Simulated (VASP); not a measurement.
# CdSe (F-43m) in VASP: single point with PBEsol

Aim: the single point of CdSe with PBEsol.

All numbers are computed with VASP 6.6.1; they aren't measurements. Logs are shortened: lines on timing, memory, paths and dates and some standing lists are left out, and cuts for length are marked.

## Step 1: The cell of the first run

It takes space group F-43m (No. 216, cubic). Conventional cell: a = 6.082 Å, b = 6.082 Å, c = 6.082 Å, α = 90.00°, β = 90.00°, γ = 90.00°. Within 3.5 Å of Cd (site symmetry -43m) lie 4 Se at 2.63 Å. Within 3.5 Å of Se (site symmetry -43m) lie 4 Cd at 2.63 Å.

## Step 2: Single point, PBEsol

INCAR reads:

```
PREC     = Accurate       # precision mode
ENCUT    = 500            # plane-wave cutoff, eV
EDIFF    = 1E-6           # SCF threshold, eV
ISMEAR   = 0              # smearing method
SIGMA    = 0.02           # smearing width, eV
LREAL    = F              # projectors in reciprocal space
LASPH    = T              # aspherical terms in the spheres
NELM     = 120            # most SCF steps
ALGO     = Normal         # electronic algorithm
ISIF     = 2              # what is computed and relaxed
LWAVE    = F              # write WAVECAR
LCHARG   = F              # write CHGCAR
GGA      = PS             # functional
NBANDS   = 16             # bands
GGA_COMPAT= F
```

KPOINTS reads:

```
regular mesh
0
Gamma
  10 10 10
```

POSCAR reads:

```
CdSe
1.0
    0.0000000000      3.0409626418      3.0409626418
    3.0409626418      0.0000000000      3.0409626418
    3.0409626418      3.0409626418      0.0000000000
Cd Se
1 1
Direct
    0.0000000000      0.0000000000      0.0000000000
    0.2500000000      0.2500000000      0.2500000000
```

Potentials or basis: VASP PAW PBE potentials, release 64 (Cd, Se).

Started as:

```sh
$ cat potpaw_PBE.64/Cd/POTCAR potpaw_PBE.64/Se/POTCAR > POTCAR
$ mpirun -np 1 vasp_std > vasp.out
```

OUTCAR:

```text
PREC = Accurate
   ENCUT = 500
   EDIFF = 1E-6
   ISMEAR = 0
   LREAL = F
   LASPH = T
   NELM = 120
   ISIF = 2
   GGA = PS

 ion  position               nearest neighbor table
   1  0.000  0.000  0.000-   2 2.63   2 2.63   2 2.63   2 2.63
   2  0.250  0.250  0.250-   1 2.63   1 2.63   1 2.63   1 2.63

  LATTYP: Found a face centered cubic cell.
 ALAT       =     6.0819252836

  Lattice vectors:

 A1 = (   0.0000000000,   3.0409626418,   3.0409626418)
 A2 = (   3.0409626418,   0.0000000000,   3.0409626418)
 A3 = (   3.0409626418,   3.0409626418,   0.0000000000)

Analysis of symmetry for initial positions (statically):
=====================================================================
 Subroutine PRICEL returns:
 Original cell was already a primitive cell.

 Routine SETGRP: Setting up the symmetry group for a
 face centered cubic supercell.

 Subroutine GETGRP returns: Found 24 space group operations
 (whereof 24 operations were pure point group operations)
 out of a pool of 48 trial point group operations.

The static configuration has the point symmetry T_d .

Analysis of symmetry for dynamics (positions and initial velocities):
=====================================================================
 Subroutine PRICEL returns:
 Original cell was already a primitive cell.

 Routine SETGRP: Setting up the symmetry group for a
 face centered cubic supercell.

 Subroutine GETGRP returns: Found 24 space group operations
 (whereof 24 operations were pure point group operations)
 out of a pool of 48 trial point group operations.

The dynamic configuration has the point symmetry T_d .

 Subroutine INISYM returns: Found 24 space group operations
 (whereof 24 operations are pure point group operations),
 and found     1 'primitive' translations

----------------------------------------------------------------------------------------

                                     Primitive cell

  volume of cell :      56.2423

  direct lattice vectors                    reciprocal lattice vectors
     0.000000000  3.040962642  3.040962642    -0.164421619  0.164421619  0.164421619
     3.040962642  0.000000000  3.040962642     0.164421619 -0.164421619  0.164421619
     3.040962642  3.040962642  0.000000000     0.164421619  0.164421619 -0.164421619

  length of vectors
     4.300570611  4.300570611  4.300570611     0.284786597  0.284786597  0.284786597

  position of ions in fractional coordinates (direct lattice)
     0.000000000  0.000000000  0.000000000
     0.250000000  0.250000000  0.250000000

  ion indices of the primitive-cell ions
   primitive index   ion index
                 1           1
                 2           2

----------------------------------------------------------------------------------------

 KPOINTS: regular mesh

Automatic generation of k-mesh.
 Grid dimensions read from file:
 generate k-points for:   10   10   10

 Generating k-lattice:

  Cartesian coordinates                     Fractional coordinates (reciprocal lattice)
    -0.016442162  0.016442162  0.016442162     0.100000000  0.000000000  0.000000000
     0.016442162 -0.016442162  0.016442162     0.000000000  0.100000000  0.000000000
     0.016442162  0.016442162 -0.016442162     0.000000000  0.000000000  0.100000000

  Length of vectors
     0.028478660  0.028478660  0.028478660

  Shift w.r.t. Gamma in fractional coordinates (k-lattice)
     0.000000000  0.000000000  0.000000000

 Subroutine IBZKPT returns following result:
 ===========================================

 Found     47 irreducible k-points:

 Following reciprocal coordinates:
            Coordinates               Weight
  0.000000  0.000000  0.000000      1.000000
  0.100000  0.000000  0.000000      8.000000
  0.200000  0.000000  0.000000      8.000000
  0.300000  0.000000  0.000000      8.000000
  0.400000  0.000000  0.000000      8.000000
  0.500000  0.000000  0.000000      4.000000
[... 16 lines left out ...]
  0.300000  0.300000  0.000000      6.000000
  0.400000  0.300000  0.000000     24.000000
 [... further k-points ...]
   k-points           NKPTS =     47   k-points in BZ     NKDIM =     47   number of bands    NBANDS=     16
   number of dos      NEDOS =    301   number of ions     NIONS =      2
   total plane-waves  NPLWV =  32768
   dimension x,y,z NGX =    32 NGY =   32 NGZ =   32
   dimension x,y,z NGXF=    64 NGYF=   64 NGZF=   64
   ions per type =               1   1
   NGX,Y,Z   is equivalent  to a cutoff of  12.37, 12.37, 12.37 a.u.
   NGXF,Y,Z  is equivalent  to a cutoff of  24.74, 24.74, 24.74 a.u.
 SYSTEM =  unknown system
   PREC   = accura    normal or accurate (medium, high low for compatibility)
   ISTART =      0    job   : 0-new  1-cont  2-samecut
   ICHARG =      2    charge: 1-file 2-atom 10-const
   ISPIN  =      1    spin polarized calculation?
   LNONCOLLINEAR =      F non collinear calculations
   LSORBIT =      F    spin-orbit coupling
   LASPH  =      T    aspherical Exc in radial PAW
   ENCUT  =  500.0 eV  36.75 Ry    6.06 a.u.   7.84  7.84  7.84*2*pi/ulx,y,z
   NELM   =    120;   NELMIN=  2; NELMDL= -5     # of ELM steps
   EDIFF  = 0.1E-05   stopping-criterion for ELM
   LREAL  =      F    real-space projection
   EDIFFG = 0.1E-04   stopping-criterion for IOM
   NSW    =      0    number of steps for IOM
   IBRION =     -1    ionic relax: 0-MD 1-quasi-New 2-CG
   NFREE  =      0    steps in history (QN), initial steepest desc. (CG)
   ISIF   =      2    stress and relaxation
   ISYM   =      2    0-nonsym 1-usesym 2-fastsym
   POTIM  = 0.5000    time-step for ionic-motion
   TEBEG  =    0.0;   TEEND  =   0.0 temperature during run
   PSTRESS=    0.0 pullay stress
   NELECT =      18.0000    total number of electrons
   NUPDOWN=      -1.0000    fix difference up-down
   EMIN   =  10.00;   EMAX   =-10.00  energy-range for DOS
   EFERMI =   0.00;   METHOD = LEGACY
   ISMEAR =     0;   SIGMA  =   0.02  broadening in eV -4-tet -1-fermi 0-gaus
   EFERMI_NEDOS =   21; number of points for ismear=-14 and -15
   IALGO  =     38    algorithm
   IMIX   =      4    mixing-type and parameters
     AMIX     =   0.40;   BMIX     =  1.00
     AMIX_MAG =   1.60;   BMIX_MAG =  1.00
  volume/ion in A,a.u.               =      28.12       189.77
  Fermi-wavevector in a.u.,A,eV,Ry     =   1.119811  2.116135 17.061377  1.253976
  Thomas-Fermi vector in A             =   2.256452
   LORBIT       =      0    0 simple, 1 ext, 2 COOP (PROOUT), +10 PAW based schemes
   GGA     = PS    functional components
   LHFCALC =     F    Hartree Fock is set to
   AEXX    =    0.0000 exact exchange contribution
   IVDW    =     0    specifies the selected vdW correction
   LEPSILON=     F    determine dielectric tensor
   LRPA    =     F    only Hartree local field effects (RPA)
 non-spin polarized calculation
 Gauss-broadening in eV      SIGMA  =   0.02
  energy-cutoff  :      500.00
  volume of cell :       56.24
 maximum number of plane-waves:      1458
   NGX = 15   NGY = 15   NGZ = 15

 number of electron      18.0000002 magnetization

 Free energy of the ion-electron system (eV)
  ---------------------------------------------------
  ext. energy  EPLUGINS =         0.00000000
  ---------------------------------------------------
  free energy    TOTEN  =        -6.17770825 eV

  energy without entropy =       -6.17770825  energy(sigma->0) =       -6.17770825

 E-fermi :   0.9794     XC(G=0):  -9.1007

 val. band max:        0.8132240412   @ k =   0.0000   0.0000   0.0000
 cond. band min:       1.2966298955   @ k =   0.0000   0.0000   0.0000
 fundamental gap:      0.4834058543
 Fermi energy:         0.9794311355

 k-point     1 :       0.0000    0.0000    0.0000
  band No.  band energies     occupation
      1     -11.8124      2.00000
      2      -7.0997      2.00000
      3      -7.0997      2.00000
      4      -7.0997      2.00000
      5      -6.7180      2.00000
      6      -6.7180      2.00000
[... 8 lines left out ...]
     15      11.8793      0.00000
     16      11.8793      0.00000

 k-point     2 :       0.1000    0.0000    0.0000
  band No.  band energies     occupation
      1     -11.7768      2.00000
      2      -7.0882      2.00000
      3      -7.0882      2.00000
      4      -7.0701      2.00000
      5      -6.7187      2.00000
      6      -6.7187      2.00000
[... 8 lines left out ...]
     15      11.2326      0.00000
     16      11.2326      0.00000

 k-point     3 :       0.2000    0.0000    0.0000
  band No.  band energies     occupation
      1     -11.6827      2.00000
      2      -7.0599      2.00000
      3      -7.0599      2.00000
      4      -6.9714      2.00000
      5      -6.7184      2.00000
      6      -6.7184      2.00000
[... 8 lines left out ...]
     15      10.7828      0.00000
     16      11.0185      0.00000

 k-point     4 :       0.3000    0.0000    0.0000
  band No.  band energies     occupation
      1     -11.5649      2.00000
      2      -7.0297      2.00000
      3      -7.0297      2.00000
      4      -6.7885      2.00000
      5      -6.7118      2.00000
      6      -6.7118      2.00000
[... 8 lines left out ...]
     15      11.0462      0.00000
     16      11.0462      0.00000

 k-point     5 :       0.4000    0.0000    0.0000
  band No.  band energies     occupation
      1     -11.4687      2.00000
      2      -7.0103      2.00000
      3      -7.0103      2.00000
      4      -6.7002      2.00000
      5      -6.7002      2.00000
      6      -6.5532      2.00000
[... 8 lines left out ...]
     15      11.9832      0.00000
     16      11.9832      0.00000

 k-point     6 :       0.5000    0.0000    0.0000
  band No.  band energies     occupation
      1     -11.4318      2.00000
      2      -7.0042      2.00000
      3      -7.0042      2.00000
      4      -6.6941      2.00000
      5      -6.6941      2.00000
      6      -6.4248      2.00000
[... 8 lines left out ...]
     15      12.8931      0.00000
     16      12.8931      0.00000
[... 267 lines left out ...]
 k-point    21 :      -0.3000    0.2000    0.0000
  band No.  band energies     occupation
      1     -11.4352      2.00000
      2      -6.9811      2.00000
      3      -6.9758      2.00000
      4      -6.7293      2.00000
      5      -6.7243      2.00000
      6      -6.5089      2.00000
[... 8 lines left out ...]
     15      11.9070      0.00000
     16      13.2010      0.00000

 k-point    22 :      -0.2000    0.2000    0.0000
  band No.  band energies     occupation
      1     -11.5252      2.00000
      2      -7.0120      2.00000
      3      -6.9981      2.00000
      4      -6.7872      2.00000
      5      -6.7332      2.00000
      6      -6.6600      2.00000
[... 8 lines left out ...]
     15      11.9901      0.00000
     16      13.0928      0.00000

 k-point    23 :       0.3000    0.3000    0.0000
  band No.  band energies     occupation
      1     -11.4848      2.00000
      2      -6.9348      2.00000
      3      -6.9348      2.00000
      4      -6.9083      2.00000
      5      -6.6792      2.00000
      6      -6.6789      2.00000
[... 8 lines left out ...]
     15      12.5976      0.00000
     16      14.5693      0.00000

 k-point    24 :       0.4000    0.3000    0.0000
  band No.  band energies     occupation
      1     -11.4100      2.00000
      2      -6.9312      2.00000
      3      -6.9016      2.00000
      4      -6.8566      2.00000
      5      -6.6727      2.00000
      6      -6.5584      2.00000
[... 8 lines left out ...]
     15      12.9969      0.00000
     16      14.3994      0.00000

 [... further k-points ...]

------------------------ aborting loop because EDIFF is reached ----------------------------------------

  FORCE on cell =-STRESS in cart. coord.  units (eV):
  Direction    XX          YY          ZZ          XY          YZ          ZX
  --------------------------------------------------------------------------------------
  -------------------------------------------------------------------------------------
  Total        0.1150718      0.1150718      0.1150718     -0.0000000     -0.0000000     -0.0000000
  in kB        3.2780546      3.2780546      3.2780546     -0.0000000     -0.0000000     -0.0000000
  external PRESSURE =       3.2780546 kB  Pullay stress =       0.0000000 kB

 VOLUME and BASIS-vectors are now :
 -----------------------------------------------------------------------------
  energy-cutoff  :      500.00
  volume of cell :       56.24
      direct lattice vectors                 reciprocal lattice vectors
     0.000000000  3.040962642  3.040962642    -0.164421619  0.164421619  0.164421619
     3.040962642  0.000000000  3.040962642     0.164421619 -0.164421619  0.164421619
     3.040962642  3.040962642  0.000000000     0.164421619  0.164421619 -0.164421619

 POSITION                                       TOTAL-FORCE (eV/Angst)
 -----------------------------------------------------------------------------------
      0.00000      0.00000      0.00000        -0.000000      0.000000      0.000000
      1.52048      1.52048      1.52048         0.000000     -0.000000     -0.000000
 -----------------------------------------------------------------------------------
    total drift:                                0.000000      0.000000      0.000000

  FREE ENERGIE OF THE ION-ELECTRON SYSTEM (eV)
  ---------------------------------------------------
  free  energy   TOTEN  =        -6.1777082480 eV

  energy  without entropy=       -6.1777082480  energy(sigma->0) =       -6.17770825
```

Run time: 28 s. Hardware: 1 thread of Intel Xeon 8259CL, shared host; peak memory 0.2 GiB.

Results:

- Free energy: -6.1777 eV
- Pressure: 0.3 GPa
- Band gap on the k mesh: 0.48 eV

Levels at points of the mesh, in eV from the valence-band top:
| k point | band 5 | band 6 | band 7 | band 8 | band 9 | band 10 | band 11 | band 12 | band 13 | band 14 |
| --- | --- | --- | --- | --- | --- | --- | --- | --- | --- | --- |
| (0.00, 0.00, 0.00) | -7.53 | -7.53 | 0.00 | 0.00 | 0.00 | 0.48 | 5.86 | 5.86 | 5.86 | 9.60 |
| (0.50, 0.00, 0.00) | -7.51 | -7.24 | -4.45 | -0.76 | -0.76 | 2.29 | 6.36 | 6.36 | 7.28 | 9.88 |
| (0.50, 0.50, 0.00) | -7.47 | -7.18 | -4.13 | -1.88 | -1.88 | 3.00 | 3.67 | 8.98 | 10.13 | 10.13 |

Caveat: semilocal functionals underestimate gaps, and a narrow one can read as zero; the PAW data sets were made with another functional, which shifts forces and pressure a little.
